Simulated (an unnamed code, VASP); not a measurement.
**Two plane-wave programs on Mo**

```
Mo
1.0
    -1.57365    1.57365    1.57365
     1.57365   -1.57365    1.57365
     1.57365    1.57365   -1.57365
Mo
1
Direct
  0.00000 0.00000 0.00000
```

Alike in both runs: task relaxation of cell and atoms; functional LDA; k mesh 14 × 14 × 14; occupations fermi-dirac, width 0.1 eV; no spin polarisation.

|  | VASP | unnamed code |
| --- | --- | --- |
| version | VASP 6.6.1 | unnamed code |
| potentials or method | VASP PAW LDA potentials, release 64 (Mo_sv), cutoff 600 eV | plane waves (420 eV) with PAW, scalar-relativistic |
| valence electrons in the cell | 14 | 14 |

The unnamed code gave:

| Property | Result |
| --- | --- |
| relaxed volume (Å³/atom) | 15.09 |
| relaxed cell length with the largest relative difference (Å) | 2.696 |

Task: Estimate VASP's values.

Result: Relaxed volume (Å³/atom): 15.15; relaxed cell length with the largest relative difference (Å): 2.700.

LDA's correlation is that of Perdew and Zunger in VASP and of Perdew and Wang (1992) in the unnamed code.
